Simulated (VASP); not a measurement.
# Sn4Se3S (P1) in VASP: relaxation of cell and atoms with PBE

Aim: the relaxation of cell and atoms of Sn4Se3S with PBE.

Program: VASP 6.6.1. These are calculated values, not measurements. Logs are shortened: lines on timing, memory, paths and dates and some standing lists are left out, and cuts for length are marked.

**1. The cell of the first run**

The typed cell holds 8 atoms: a = 4.180 Å, b = 6.241 Å, c = 8.560 Å, α = 89.65°, β = 90.61°, γ = 109.63°.

**2. Relaxation of cell and atoms, PBE**

Contents of INCAR:

```
SYSTEM = Sn4Se3S
  PREC = Accurate
  ENCUT = 600
  EDIFF = 1E-6
  ISMEAR = 0
  SIGMA = 0.1
  LREAL = .False.
  LASPH = .True.
  NELM = 80
  ALGO = Normal
  ISIF = 3
  LWAVE = .False.
  LCHARG = .False.
  GGA = PE
  IBRION = 2
  NSW = 80
  EDIFFG = -0.025
```

Contents of KPOINTS:

```
regular mesh
0
Gamma
  4 4 2
  0 0 0
```

Contents of POSCAR:

```
Sn4Se3S
1.0
    0.0225665866     -4.1796049763     -0.0024157025
   -0.0193960801      2.0932022650      5.8789682886
   -8.5594107312      0.0451928613      0.0115442855
Sn Se S
4 3 1
Direct
    0.0939005524      0.2353956753     -0.0114160491
    0.1837964455      0.2705370380      0.4976036648
    0.8739130553      0.7388152448      0.2585441439
    0.9021352736      0.8058519782      0.7117717625
    0.3664130640      0.7276214755      0.0220383546
    0.6967883384      0.2700395958      0.2817621901
    0.6563116156      0.2833895743      0.7436480515
    0.2267396552      0.6683454179      0.4960478817
```

Potentials or basis: VASP PAW PBE potentials, release 64 (Sn_d, Se, S).

Started as:

```sh
$ cat potpaw_PBE.64/Sn_d/POTCAR potpaw_PBE.64/Se/POTCAR potpaw_PBE.64/S/POTCAR > POTCAR
$ mpirun -np 1 vasp_std > vasp.out
```

OUTCAR:

```text
SYSTEM = Sn4Se3S
   PREC = Accurate
   ENCUT = 600
   EDIFF = 1E-6
   ISMEAR = 0
   LREAL = .False.
   LASPH = .True.
   NELM = 80
   ISIF = 3
   GGA = PE
   IBRION = 2
   NSW = 80
   EDIFFG = -0.025

 ion  position               nearest neighbor table
   1  0.094  0.235  0.989-   7 2.85   5 2.91   6 3.07   7 3.10   4 3.47   3 3.72
   2  0.184  0.271  0.498-   8 2.43   6 2.73   6 2.85   7 2.85   7 3.09   4 3.29   3 3.74
   3  0.874  0.739  0.259-   8 2.62   6 2.77   5 2.90   5 2.92   1 3.72   2 3.74
   4  0.902  0.806  0.712-   8 2.62   7 3.08   8 3.22   2 3.29   1 3.47
   5  0.366  0.728  0.022-   3 2.90   1 2.91   3 2.92
   6  0.697  0.270  0.282-   2 2.73   3 2.77   2 2.85   1 3.07
   7  0.656  0.283  0.744-   1 2.85   2 2.85   4 3.08   2 3.09   1 3.10
   8  0.227  0.668  0.496-   2 2.43   4 2.62   3 2.62   4 3.22

  LATTYP: Found a triclinic cell.
 ALAT       =     4.1796665949
 B/A-ratio  =     1.4919708487
 C/A-ratio  =     2.0478996657
 COS(alpha) =     0.0010039494
 COS(beta)  =     0.0106795820
 COS(gamma) =     0.3340302163

  Lattice vectors:

 A1 = (  -0.0225665866,   4.1796049763,   0.0024157025)
 A2 = (  -0.0031705065,   2.0864027113,  -5.8765525861)
 A3 = (  -8.5594107312,   0.0451928613,   0.0115442855)

Analysis of symmetry for initial positions (statically):
=====================================================================
 Subroutine PRICEL returns:
 Original cell was already a primitive cell.

 Routine SETGRP: Setting up the symmetry group for a
 triclinic supercell.

 Subroutine GETGRP returns: Found  1 space group operations
 (whereof  1 operations were pure point group operations)
 out of a pool of  2 trial point group operations.

The static configuration has the point symmetry C_1 .

Analysis of symmetry for dynamics (positions and initial velocities):
=====================================================================
 Subroutine PRICEL returns:
 Original cell was already a primitive cell.

 Routine SETGRP: Setting up the symmetry group for a
 triclinic supercell.

 Subroutine GETGRP returns: Found  1 space group operations
 (whereof  1 operations were pure point group operations)
 out of a pool of  2 trial point group operations.

The dynamic configuration has the point symmetry C_1 .

 Subroutine INISYM returns: Found  1 space group operations
 (whereof  1 operations are pure point group operations),
 and found     1 'primitive' translations

----------------------------------------------------------------------------------------

                                     Primitive cell

  volume of cell :     210.2702

  direct lattice vectors                    reciprocal lattice vectors
     0.022566587 -4.179604976 -0.002415703    -0.001148631 -0.239312507  0.085203250
    -0.019396080  2.093202265  5.878968289     0.000228950 -0.000097096  0.170133199
    -8.559410731  0.045192861  0.011544285    -0.116834020 -0.000630719 -0.000160895

  length of vectors
     4.179666595  6.240524022  8.559537822     0.254030292  0.170133381  0.116835833

  position of ions in fractional coordinates (direct lattice)
     0.093900552  0.235395675  0.988583951
     0.183796446  0.270537038  0.497603665
     0.873913055  0.738815245  0.258544144
     0.902135274  0.805851978  0.711771762
     0.366413064  0.727621476  0.022038355
     0.696788338  0.270039596  0.281762190
     0.656311616  0.283389574  0.743648052
     0.226739655  0.668345418  0.496047882

  ion indices of the primitive-cell ions
   primitive index   ion index
                 1           1
                 2           2
                 3           3
                 4           4
                 5           5
                 6           6
                 7           7
                 8           8

----------------------------------------------------------------------------------------

 KPOINTS: regular mesh

Automatic generation of k-mesh.
 Grid dimensions read from file:
 generate k-points for:    4    4    2

 Generating k-lattice:

  Cartesian coordinates                     Fractional coordinates (reciprocal lattice)
    -0.000287158 -0.059828127  0.021300812     0.250000000  0.000000000  0.000000000
     0.000057238 -0.000024274  0.042533300    -0.000000000  0.250000000  0.000000000
    -0.058417010 -0.000315360 -0.000080448     0.000000000 -0.000000000  0.500000000

  Length of vectors
     0.063507573  0.042533345  0.058417916

  Shift w.r.t. Gamma in fractional coordinates (k-lattice)
     0.000000000  0.000000000  0.000000000

 Subroutine IBZKPT returns following result:
 ===========================================

 Found     20 irreducible k-points:

 Following reciprocal coordinates:
            Coordinates               Weight
  0.000000  0.000000  0.000000      1.000000
  0.250000  0.000000  0.000000      2.000000
  0.500000  0.000000  0.000000      1.000000
 -0.000000  0.250000 -0.000000      2.000000
  0.250000  0.250000  0.000000      2.000000
  0.500000  0.250000  0.000000      2.000000
[... 12 lines left out ...]
  0.250000  0.500000  0.500000      2.000000
  0.500000  0.500000  0.500000      1.000000
   k-points           NKPTS =     20   k-points in BZ     NKDIM =     20   number of bands    NBANDS=     48
   number of dos      NEDOS =    301   number of ions     NIONS =      8
   total plane-waves  NPLWV = 126000
   dimension x,y,z NGX =    36 NGY =   50 NGZ =   70
   dimension x,y,z NGXF=    72 NGYF=  100 NGZF=  140
   ions per type =               4   3   1
   NGX,Y,Z   is equivalent  to a cutoff of  14.32, 13.32, 13.60 a.u.
   NGXF,Y,Z  is equivalent  to a cutoff of  28.64, 26.64, 27.19 a.u.
 SYSTEM =  Sn4Se3S
   PREC   = accura    normal or accurate (medium, high low for compatibility)
   ISTART =      0    job   : 0-new  1-cont  2-samecut
   ICHARG =      2    charge: 1-file 2-atom 10-const
   ISPIN  =      1    spin polarized calculation?
   LNONCOLLINEAR =      F non collinear calculations
   LSORBIT =      F    spin-orbit coupling
   LASPH  =      T    aspherical Exc in radial PAW
   ENCUT  =  600.0 eV  44.10 Ry    6.64 a.u.   8.35 12.46 17.10*2*pi/ulx,y,z
   NELM   =     80;   NELMIN=  2; NELMDL= -5     # of ELM steps
   EDIFF  = 0.1E-05   stopping-criterion for ELM
   LREAL  =      F    real-space projection
   EDIFFG = -.3E-01   stopping-criterion for IOM
   NSW    =     80    number of steps for IOM
   IBRION =      2    ionic relax: 0-MD 1-quasi-New 2-CG
   NFREE  =      1    steps in history (QN), initial steepest desc. (CG)
   ISIF   =      3    stress and relaxation
   ISYM   =      2    0-nonsym 1-usesym 2-fastsym
   POTIM  = 0.5000    time-step for ionic-motion
   TEBEG  =    0.0;   TEEND  =   0.0 temperature during run
   PSTRESS=    0.0 pullay stress
   NELECT =      80.0000    total number of electrons
   NUPDOWN=      -1.0000    fix difference up-down
   EMIN   =  10.00;   EMAX   =-10.00  energy-range for DOS
   EFERMI =   0.00;   METHOD = LEGACY
   ISMEAR =     0;   SIGMA  =   0.10  broadening in eV -4-tet -1-fermi 0-gaus
   EFERMI_NEDOS =   21; number of points for ismear=-14 and -15
   IALGO  =     38    algorithm
   IMIX   =      4    mixing-type and parameters
     AMIX     =   0.40;   BMIX     =  1.00
     AMIX_MAG =   1.60;   BMIX_MAG =  1.00
  volume/ion in A,a.u.               =      26.28       177.37
  Fermi-wavevector in a.u.,A,eV,Ry     =   1.186257  2.241701 19.146209  1.407207
  Thomas-Fermi vector in A             =   2.322434
   LORBIT       =      0    0 simple, 1 ext, 2 COOP (PROOUT), +10 PAW based schemes
   GGA     = PE    functional components
   LHFCALC =     F    Hartree Fock is set to
   AEXX    =    0.0000 exact exchange contribution
   IVDW    =     0    specifies the selected vdW correction
   LEPSILON=     F    determine dielectric tensor
   LRPA    =     F    only Hartree local field effects (RPA)
 conjugate gradient relaxation of ions
 non-spin polarized calculation
 Gauss-broadening in eV      SIGMA  =   0.10
  energy-cutoff  :      600.00
  volume of cell :      210.27
 maximum number of plane-waves:      7050
 NGX is ok and might be reduce to    36

--------------------------------------- Ionic step        1  -------------------------------------------

 number of electron      80.0000003 magnetization

 Free energy of the ion-electron system (eV)
  ---------------------------------------------------
  ext. energy  EPLUGINS =         0.00000000
  ---------------------------------------------------
  free energy    TOTEN  =       -32.35582060 eV

  energy without entropy =      -32.35568352  energy(sigma->0) =      -32.35575206

------------------------ aborting loop because EDIFF is reached ----------------------------------------

  FORCE on cell =-STRESS in cart. coord.  units (eV):
  Direction    XX          YY          ZZ          XY          YZ          ZX
  --------------------------------------------------------------------------------------
  -------------------------------------------------------------------------------------
  Total        4.3195678      2.8865314      2.2031458      2.6073148     -0.2247046     -0.4542122
  in kB       32.9134358     21.9942532     16.7871185     19.8667307     -1.7121624     -3.4609217
  external PRESSURE =      23.8982692 kB  Pullay stress =       0.0000000 kB
[... 107 lines left out ...]
  FREE ENERGIE OF THE ION-ELECTRON SYSTEM (eV)
  ---------------------------------------------------
  free  energy   TOTEN  =       -32.8412134741 eV

  energy  without entropy=      -32.8412103083  energy(sigma->0) =      -32.84121189

[... ionic steps 4 to 19 ...]

--------------------------------------- Ionic step       20  -------------------------------------------

 number of electron      80.0000009 magnetization

------------------------ aborting loop because EDIFF is reached ----------------------------------------

  FORCE on cell =-STRESS in cart. coord.  units (eV):
  Direction    XX          YY          ZZ          XY          YZ          ZX
  --------------------------------------------------------------------------------------
  -------------------------------------------------------------------------------------
  Total       -0.1386559     -0.0445065     -0.2716872      0.0412018      0.0643915      0.0072789
  in kB       -1.0020986     -0.3216589     -1.9635464      0.2977749      0.4653726      0.0526063
  external PRESSURE =      -1.0957680 kB  Pullay stress =       0.0000000 kB
[... 69 lines left out ...]
  energy  without entropy=      -33.5155930381  energy(sigma->0) =      -33.51559304

--------------------------------------- Ionic step       22  -------------------------------------------

 number of electron      80.0000012 magnetization

 Free energy of the ion-electron system (eV)
  ---------------------------------------------------
  ext. energy  EPLUGINS =         0.00000000
  ---------------------------------------------------
  free energy    TOTEN  =       -33.51626949 eV

  energy without entropy =      -33.51626949  energy(sigma->0) =      -33.51626949

 E-fermi :   5.2392     XC(G=0):  -9.4534

 val. band max:        4.8783232977   @ k =   0.0000   0.0000   0.0000
 cond. band min:       5.6000055946   @ k =  -0.0000   0.5000  -0.0000
 fundamental gap:      0.7216822969
 Fermi energy:         5.2391804317

 k-point     1 :       0.0000    0.0000    0.0000
  band No.  band energies     occupation
      1     -16.3238      2.00000
      2     -16.3198      2.00000
      3     -16.3005      2.00000
      4     -16.2926      2.00000
      5     -16.2907      2.00000
      6     -16.2886      2.00000
[... 1044 lines left out ...]
  FREE ENERGIE OF THE ION-ELECTRON SYSTEM (eV)
  ---------------------------------------------------
  free  energy   TOTEN  =       -33.5162694932 eV

  energy  without entropy=      -33.5162694854  energy(sigma->0) =      -33.51626949

 reached required accuracy - stopping structural energy minimisation
```

Run time: 71 min. Hardware: 1 thread of Intel Xeon 6975P-C (Granite Rapids), shared host; peak memory 0.5 GiB.

Results:

| Item | Value |
| --- | --- |
| Free energy | -33.5163 eV |
| Relaxed volume | 27.63 Å³/atom |
| Relaxed cell | a = 4.213 Å, b = 6.315 Å, c = 8.784 Å, α = 89.88°, β = 90.03°, γ = 108.92° |
| Space group after relaxing (to 0.1 Å) | Cm (No. 8) |
| Energy gained by relaxing | 145.1 meV/atom |
| Ionic steps | 22 |
| Pressure after relaxing | 0.0 GPa |
| Largest force after relaxing | 0.023 eV/Å |
| Band gap on the k mesh | 0.72 eV (least direct gap 1.05 eV) |

Forces on the atoms (eV/Å):
```
Sn  -0.014  0.006  0.004
Sn  -0.003  0.003 -0.017
Sn  -0.004 -0.008  0.019
Sn  -0.002 -0.012  0.003
Se   0.007 -0.005 -0.006
Se   0.017  0.005  0.011
Se   0.003  0.015 -0.016
S   -0.003 -0.004  0.003
```

Step by step:
| step | energy change (eV) | largest force (eV/Å) | pressure (GPa) | volume (Å³) |
| --- | --- | --- | --- | --- |
| 1 | 0.0000 | 2.2464 | 2.39 | 210.27 |
| 2 | -0.4676 | 1.1216 | -1.43 | 222.36 |
| 3 | -0.4854 | 0.9619 | -2.08 | 225.32 |
| 4 | -0.7665 | 0.8218 | -0.69 | 218.02 |
| 5 | -0.8664 | 0.6522 | 1.28 | 210.73 |
| 6 | -1.0227 | 0.4721 | 0.72 | 212.87 |
| 7 | -1.0356 | 0.5050 | 0.65 | 213.66 |
| 8 | -1.0944 | 0.3745 | -0.47 | 218.50 |
| 9 | -1.0964 | 0.3572 | -0.74 | 219.70 |
| 10 | -1.1281 | 0.1562 | 0.24 | 217.04 |
| 11 | -1.1281 | 0.1564 | 0.26 | 217.04 |
| 12 | -1.1383 | 0.1235 | 0.12 | 218.38 |
| 13 | -1.1407 | 0.1246 | 0.02 | 219.52 |
| 14 | -1.1491 | 0.0878 | -0.12 | 220.73 |
| 15 | -1.1514 | 0.1177 | -0.22 | 221.74 |
| 16 | -1.1546 | 0.0957 | 0.22 | 220.31 |
| 17 | -1.1547 | 0.0879 | 0.17 | 220.51 |
| 18 | -1.1581 | 0.0538 | 0.07 | 221.11 |
| 19 | -1.1588 | 0.0667 | -0.01 | 221.60 |
| 20 | -1.1597 | 0.0350 | -0.11 | 221.69 |
| 21 | -1.1598 | 0.0374 | -0.10 | 221.70 |
| 22 | -1.1604 | 0.0225 | 0.03 | 221.04 |

Final structure:
```yaml
crystal:
  lattice:
    - [0.00014, -4.21273, 0.02181]
    - [-0.00535, 2.07852, 5.96288]
    - [-8.78363, 0.00365, 0.01087]
  atoms:
    - { symbol: Sn, position: [0.13539, 0.25772, 0.98504] }
    - { symbol: Sn, position: [0.13426, 0.25772, 0.48762] }
    - { symbol: Sn, position: [0.86841, 0.74839, 0.23519] }
    - { symbol: Sn, position: [0.86695, 0.74767, 0.71731] }
    - { symbol: Se, position: [0.35466, 0.71633, 0.01732] }
    - { symbol: Se, position: [0.64805, 0.28929, 0.27037] }
    - { symbol: Se, position: [0.64947, 0.29039, 0.76724] }
    - { symbol: S, position: [0.34281, 0.69248, 0.51991] }
```

Caveat: semilocal functionals underestimate gaps, and a narrow one can read as zero; spin-orbit coupling is left out, which moves the levels of the heavy elements.
